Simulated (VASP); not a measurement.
# KWO2 (C2/c) in VASP: single point with r2SCAN

Aim: the single point of KWO2 with r2SCAN.

Program: VASP 6.6.1. These are calculated values, not measurements. Logs are shortened: lines on timing, memory, paths and dates and some standing lists are left out, and cuts for length are marked.

### Step 1. The cell of the first run

Symmetry: C2/c, No. 15, monoclinic system. Conventional cell: a = 7.375 Å, b = 7.443 Å, c = 5.628 Å, α = 90.00°, β = 124.90°, γ = 90.00°. Within 2.8 Å of O (site symmetry 1) lie 2 W at 1.90 to 2.17 Å and 1 O at 2.26 Å and 3 K at 2.59 to 2.72 Å. Within 2.5 Å of W (site symmetry 2) lie 4 O at 1.90 to 2.17 Å. K (site symmetry 2) has 6 O at 2.59 to 2.72 Å and 3 W at 3.27 to 3.43 Å and 2 K at 3.32 Å within 3.5 Å.

### Step 2. Single point, r2SCAN

File POSCAR:

```
KWO2
1.0
    3.6873691800      3.7212934400      0.0000000000
    3.6873691800     -3.7212934400      0.0000000000
    3.2198370100      0.0000000000     -4.6155248800
O W K
4 2 2
Direct
    0.5373362939      0.9101727166      0.7001711043
    0.0898272834      0.4626637061      0.7998288957
    0.4626637061      0.0898272834      0.2998288957
    0.9101727166      0.5373362939      0.2001711043
    0.1571230988      0.8428769012      0.7500000000
    0.8428769012      0.1571230988      0.2500000000
    0.6183546872      0.3816453128      0.7500000000
    0.3816453128      0.6183546872      0.2500000000
```

File INCAR.step1:

```
ALGO     = Normal         # electronic algorithm
EDIFF    = 1E-4           # SCF threshold, eV
ENCUT    = 520            # plane-wave cutoff, eV
GGA      = PE             # functional
ISMEAR   = 0              # smearing method
LASPH    = True           # aspherical terms in the spheres
LCHARG   = False          # write CHGCAR
LREAL    = False          # projectors in reciprocal space
LWAVE    = True           # write WAVECAR
NBANDS   = 45             # bands
NELM     = 100            # most SCF steps
PREC     = Accurate       # precision mode
SIGMA    = 0.1249         # smearing width, eV
```

File INCAR.step2:

```
ALGO     = Normal         # electronic algorithm
EDIFF    = 1E-7           # SCF threshold, eV
ENCUT    = 520            # plane-wave cutoff, eV
ISIF     = 2              # what is computed and relaxed
ISMEAR   = 0              # smearing method
ISTART   = 1            
LASPH    = True           # aspherical terms in the spheres
LCHARG   = False          # write CHGCAR
LMIXTAU  = True         
LREAL    = False          # projectors in reciprocal space
LWAVE    = False          # write WAVECAR
METAGGA  = R2SCAN         # meta-GGA
NBANDS   = 45             # bands
NELM     = 100            # most SCF steps
PREC     = Accurate       # precision mode
SIGMA    = 0.1249         # smearing width, eV
```

File KPOINTS:

```
k-points
0
Gamma
  4 4 4
```

Potentials or basis: VASP PAW PBE potentials, release 64 (O, W_sv, K_sv).

Launch:

```
$ cat potpaw_PBE.64/O/POTCAR potpaw_PBE.64/W_sv/POTCAR potpaw_PBE.64/K_sv/POTCAR > POTCAR
$ cp INCAR.step1 INCAR
$ mpirun -np 1 vasp_std > vasp.out
$ cp INCAR.step2 INCAR
$ mpirun -np 1 vasp_std > vasp.out
```

OUTCAR:

```text
EDIFF = 1E-7
   ENCUT = 520
   ISIF = 2
   ISMEAR = 0
   ISTART = 1
   LASPH = True
   LREAL = False
   METAGGA = R2SCAN
   NELM = 100
   PREC = Accurate

 ion  position               nearest neighbor table
   1  0.537  0.910  0.700-   5 1.90   6 2.17   8 2.59   7 2.64   7 2.72
   2  0.090  0.463  0.800-   5 1.90   6 2.17   8 2.59   7 2.64   7 2.72
   3  0.463  0.090  0.300-   6 1.90   5 2.17   7 2.59   8 2.64   8 2.72
   4  0.910  0.537  0.200-   6 1.90   5 2.17   7 2.59   8 2.64   8 2.72
   5  0.157  0.843  0.750-   1 1.90   2 1.90   3 2.17   4 2.17   8 3.27   8 3.27   6 3.40   6 3.40
                             7 3.43
   6  0.843  0.157  0.250-   3 1.90   4 1.90   1 2.17   2 2.17   7 3.27   7 3.27   5 3.40   5 3.40
                             8 3.43
   7  0.618  0.382  0.750-   3 2.59   4 2.59   2 2.64   1 2.64   1 2.72   2 2.72   6 3.27   6 3.27
                             8 3.32   8 3.32   5 3.43   8 3.67   8 3.67
   8  0.382  0.618  0.250-   2 2.59   1 2.59   4 2.64   3 2.64   4 2.72   3 2.72   5 3.27   5 3.27
                             7 3.32   7 3.32   6 3.43   7 3.67   7 3.67

  LATTYP: Found a base centered monoclinic cell.
 ALAT       =     7.3747383600
 B/A-ratio  =     1.0092001257
 C/A-ratio  =     0.7630979666
 COS(beta)  =    -0.5721461430

  Lattice vectors:

 A1 = (  -3.6873691800,  -3.7212934400,   0.0000000000)
 A2 = (  -3.6873691800,   3.7212934400,   0.0000000000)
 A3 = (   3.2198370100,   0.0000000000,  -4.6155248800)

Analysis of symmetry for initial positions (statically):
=====================================================================
 Subroutine PRICEL returns:
 Original cell was already a primitive cell.

 Routine SETGRP: Setting up the symmetry group for a
 base centered monoclinic supercell.

 Subroutine GETGRP returns: Found  4 space group operations
 (whereof  2 operations were pure point group operations)
 out of a pool of  4 trial point group operations.

The static configuration has the point symmetry S_2 .
 The point group associated with its full space group is C_2h.

Analysis of symmetry for dynamics (positions and initial velocities):
=====================================================================
 Subroutine PRICEL returns:
 Original cell was already a primitive cell.

 Routine SETGRP: Setting up the symmetry group for a
 base centered monoclinic supercell.

 Subroutine GETGRP returns: Found  4 space group operations
 (whereof  2 operations were pure point group operations)
 out of a pool of  4 trial point group operations.

The dynamic configuration has the point symmetry S_2 .
 The point group associated with its full space group is C_2h.

 Subroutine INISYM returns: Found  4 space group operations
 (whereof  2 operations are pure point group operations),
 and found     1 'primitive' translations

----------------------------------------------------------------------------------------

                                     Primitive cell

  volume of cell :     126.6665

  direct lattice vectors                    reciprocal lattice vectors
     3.687369180  3.721293440  0.000000000     0.135598031  0.134361885  0.094594563
     3.687369180 -3.721293440  0.000000000     0.135598031 -0.134361885  0.094594563
     3.219837010  0.000000000 -4.615524880     0.000000000  0.000000000 -0.216660082

  length of vectors
     5.238770499  5.238770499  5.627647847     0.213044768  0.213044768  0.216660082

  position of ions in fractional coordinates (direct lattice)
     0.537336294  0.910172717  0.700171104
     0.089827283  0.462663706  0.799828896
     0.462663706  0.089827283  0.299828896
     0.910172717  0.537336294  0.200171104
     0.157123099  0.842876901  0.750000000
     0.842876901  0.157123099  0.250000000
     0.618354687  0.381645313  0.750000000
     0.381645313  0.618354687  0.250000000

  ion indices of the primitive-cell ions
   primitive index   ion index
                 1           1
                 2           2
                 3           3
                 4           4
                 5           5
                 6           6
                 7           7
                 8           8

----------------------------------------------------------------------------------------

 KPOINTS: k-points

Automatic generation of k-mesh.
 Grid dimensions read from file:
 generate k-points for:    4    4    4

 Generating k-lattice:

  Cartesian coordinates                     Fractional coordinates (reciprocal lattice)
     0.033899508  0.033590471  0.023648641     0.250000000  0.000000000  0.000000000
     0.033899508 -0.033590471  0.023648641     0.000000000  0.250000000  0.000000000
     0.000000000  0.000000000 -0.054165021     0.000000000  0.000000000  0.250000000

  Length of vectors
     0.053261192  0.053261192  0.054165021

  Shift w.r.t. Gamma in fractional coordinates (k-lattice)
     0.000000000  0.000000000  0.000000000

 Subroutine IBZKPT returns following result:
 ===========================================

 Found     24 irreducible k-points:

 Following reciprocal coordinates:
            Coordinates               Weight
  0.000000  0.000000  0.000000      1.000000
  0.250000  0.000000  0.000000      4.000000
  0.500000  0.000000  0.000000      2.000000
  0.250000  0.250000  0.000000      2.000000
  0.500000  0.250000  0.000000      4.000000
 -0.250000  0.250000  0.000000      2.000000
[... 16 lines left out ...]
 -0.250000  0.250000  0.500000      2.000000
  0.500000  0.500000  0.500000      1.000000
   k-points           NKPTS =     24   k-points in BZ     NKDIM =     24   number of bands    NBANDS=     45
   number of dos      NEDOS =    301   number of ions     NIONS =      8
   total plane-waves  NPLWV =  67200
   dimension x,y,z NGX =    40 NGY =   40 NGZ =   42
   dimension x,y,z NGXF=    80 NGYF=   80 NGZF=   84
   ions per type =               4   2   2
   NGX,Y,Z   is equivalent  to a cutoff of  12.69, 12.69, 12.41 a.u.
   NGXF,Y,Z  is equivalent  to a cutoff of  25.39, 25.39, 24.81 a.u.
 SYSTEM =  unknown system
   PREC   = accura    normal or accurate (medium, high low for compatibility)
   ISTART =      1    job   : 0-new  1-cont  2-samecut
   ICHARG =      0    charge: 1-file 2-atom 10-const
   ISPIN  =      1    spin polarized calculation?
   LNONCOLLINEAR =      F non collinear calculations
   LSORBIT =      F    spin-orbit coupling
   LASPH  =      T    aspherical Exc in radial PAW
   ENCUT  =  520.0 eV  38.22 Ry    6.18 a.u.   9.74  9.74 10.46*2*pi/ulx,y,z
   NELM   =    100;   NELMIN=  2; NELMDL=  0     # of ELM steps
   EDIFF  = 0.1E-06   stopping-criterion for ELM
   LREAL  =      F    real-space projection
   EDIFFG = 0.1E-05   stopping-criterion for IOM
   NSW    =      0    number of steps for IOM
   IBRION =     -1    ionic relax: 0-MD 1-quasi-New 2-CG
   NFREE  =      0    steps in history (QN), initial steepest desc. (CG)
   ISIF   =      2    stress and relaxation
   ISYM   =      2    0-nonsym 1-usesym 2-fastsym
   POTIM  = 0.5000    time-step for ionic-motion
   TEBEG  =    0.0;   TEEND  =   0.0 temperature during run
   PSTRESS=    0.0 pullay stress
   NELECT =      70.0000    total number of electrons
   NUPDOWN=      -1.0000    fix difference up-down
   EMIN   =  10.00;   EMAX   =-10.00  energy-range for DOS
   EFERMI =   0.00;   METHOD = LEGACY
   ISMEAR =     0;   SIGMA  =   0.12  broadening in eV -4-tet -1-fermi 0-gaus
   EFERMI_NEDOS =   21; number of points for ismear=-14 and -15
   IALGO  =     38    algorithm
   IMIX   =      4    mixing-type and parameters
     AMIX     =   0.40;   BMIX     =  1.00
     AMIX_MAG =   1.60;   BMIX_MAG =  1.00
  volume/ion in A,a.u.               =      15.83       106.85
  Fermi-wavevector in a.u.,A,eV,Ry     =   1.343446  2.538745 24.556446  1.804848
  Thomas-Fermi vector in A             =   2.471520
   LORBIT       =      0    0 simple, 1 ext, 2 COOP (PROOUT), +10 PAW based schemes
   METAGGA = R2SCAN    functional components
   LHFCALC =     F    Hartree Fock is set to
   AEXX    =    0.0000 exact exchange contribution
   IVDW    =     0    specifies the selected vdW correction
   LEPSILON=     F    determine dielectric tensor
   LRPA    =     F    only Hartree local field effects (RPA)
 non-spin polarized calculation
 Gauss-broadening in eV      SIGMA  =   0.12
  energy-cutoff  :      520.00
  volume of cell :      126.67
 maximum number of plane-waves:      3424
 NGX is ok and might be reduce to    40
   NGX = 19   NGY = 19   NGZ = 21

 number of electron      70.0000012 magnetization

 Free energy of the ion-electron system (eV)
  ---------------------------------------------------
  ext. energy  EPLUGINS =         0.00000000
  ---------------------------------------------------
  free energy    TOTEN  =      -147.11797486 eV

  energy without entropy =     -147.08863401  energy(sigma->0) =     -147.10330443

 E-fermi :   4.8005     XC(G=0): -10.9105

 val. band max:        4.7582762171   @ k =  -0.2500  -0.2500   0.2500
 cond. band min:       4.8091470429   @ k =   0.5000   0.2500   0.0000
 fundamental gap:      0.0508708257
 Fermi energy:         4.8005206735

 k-point     1 :       0.0000    0.0000    0.0000
  band No.  band energies     occupation
      1     -72.7708      2.00000
      2     -72.7652      2.00000
      3     -36.6680      2.00000
      4     -36.5279      2.00000
      5     -36.3211      2.00000
      6     -36.2824      2.00000
[... 37 lines left out ...]
     44      10.4068      0.00000
     45      10.4266      0.00000

 k-point     2 :       0.2500    0.0000    0.0000
  band No.  band energies     occupation
      1     -72.7700      2.00000
      2     -72.7660      2.00000
      3     -36.6489      2.00000
      4     -36.5505      2.00000
      5     -36.3153      2.00000
      6     -36.2868      2.00000
[... 37 lines left out ...]
     44       9.5964      0.00000
     45      10.2691      0.00000

 k-point     3 :       0.5000    0.0000    0.0000
  band No.  band energies     occupation
      1     -72.7685      2.00000
      2     -72.7675      2.00000
      3     -36.6024      2.00000
      4     -36.6001      2.00000
      5     -36.3076      2.00000
      6     -36.2933      2.00000
[... 37 lines left out ...]
     44       9.5231      0.00000
     45      10.2487      0.00000

 k-point     4 :       0.2500    0.2500    0.0000
  band No.  band energies     occupation
      1     -72.7685      2.00000
      2     -72.7675      2.00000
      3     -36.6025      2.00000
      4     -36.6000      2.00000
      5     -36.3070      2.00000
      6     -36.2939      2.00000
[... 901 lines left out ...]
     44       9.4539      0.00000
     45      10.2974      0.00000

 k-point    23 :      -0.2500    0.2500    0.5000
  band No.  band energies     occupation
      1     -72.7680      2.00000
      2     -72.7680      2.00000
      3     -36.6013      2.00000
      4     -36.6013      2.00000
      5     -36.3010      2.00000
      6     -36.3010      2.00000
[... 37 lines left out ...]
     44       9.3125      0.00000
     45      10.2794      0.00000

 k-point    24 :       0.5000    0.5000    0.5000
  band No.  band energies     occupation
      1     -72.7680      2.00000
      2     -72.7680      2.00000
      3     -36.6011      2.00000
      4     -36.6011      2.00000
      5     -36.3049      2.00000
      6     -36.3049      2.00000
[... 37 lines left out ...]
     44       8.6036      0.00000
     45      10.7286      0.00000

------------------------ aborting loop because EDIFF is reached ----------------------------------------

  FORCE on cell =-STRESS in cart. coord.  units (eV):
  Direction    XX          YY          ZZ          XY          YZ          ZX
  --------------------------------------------------------------------------------------
  -------------------------------------------------------------------------------------
  Total        0.6805721     -1.5547414     -6.4533898      0.0000000      0.0000000     -4.7496783
  in kB        8.6084130    -19.6655963    -81.6275667      0.0000000      0.0000000    -60.0776789
  external PRESSURE =     -30.8949166 kB  Pullay stress =       0.0000000 kB

 VOLUME and BASIS-vectors are now :
 -----------------------------------------------------------------------------
  energy-cutoff  :      520.00
  volume of cell :      126.67
      direct lattice vectors                 reciprocal lattice vectors
     3.687369180  3.721293440  0.000000000     0.135598031  0.134361885  0.094594563
     3.687369180 -3.721293440  0.000000000     0.135598031 -0.134361885  0.094594563
     3.219837010  0.000000000 -4.615524880     0.000000000  0.000000000 -0.216660082

 POSITION                                       TOTAL-FORCE (eV/Angst)
 -----------------------------------------------------------------------------------
      7.59194     -1.38743     -3.23166         0.191387      0.144673      0.007191
      4.61256     -1.38743     -3.69163        -0.191387      0.144673     -0.007191
      3.00264      1.38743     -1.38387        -0.191387     -0.144673     -0.007191
      5.98202      1.38743     -0.92389         0.191387     -0.144673      0.007191
      6.10225     -2.55189     -3.46164        -0.000000     -0.388184     -0.000000
      4.49233      2.55189     -1.15388        -0.000000      0.388184     -0.000000
      6.10225      0.88087     -3.46164        -0.000000     -0.007117     -0.000000
      4.49233     -0.88087     -1.15388        -0.000000      0.007117     -0.000000
 -----------------------------------------------------------------------------------
    total drift:                                0.000000      0.000000     -0.000000

  FREE ENERGIE OF THE ION-ELECTRON SYSTEM (eV)
  ---------------------------------------------------
  free  energy   TOTEN  =      -147.1179748567 eV

  energy  without entropy=     -147.0886340075  energy(sigma->0) =     -147.10330443
```

Run time: 9.1 min. Hardware: 1 thread of Intel Xeon Platinum 8488C (Sapphire Rapids), shared host; peak memory 0.34 GiB.

What came out:

| Item | Value |
| --- | --- |
| Free energy | -147.1180 eV |
| Pressure | -3.1 GPa |
| Largest force | 0.388 eV/Å |
| Band gap on the k mesh | zero (bands 35 and 36 overlap by 0.81 eV) |

Forces on the atoms (eV/Å):
```
O    0.191  0.145  0.007
O   -0.191  0.145 -0.007
O   -0.191 -0.145 -0.007
O    0.191 -0.145  0.007
W    0.000 -0.388  0.000
W    0.000  0.388  0.000
K    0.000 -0.007  0.000
K    0.000  0.007  0.000
```

Caveat: the cell stands under tension; the PAW data sets were made with another functional, which shifts forces and pressure a little; spin-orbit coupling is left out, which moves the levels of the heavy elements.
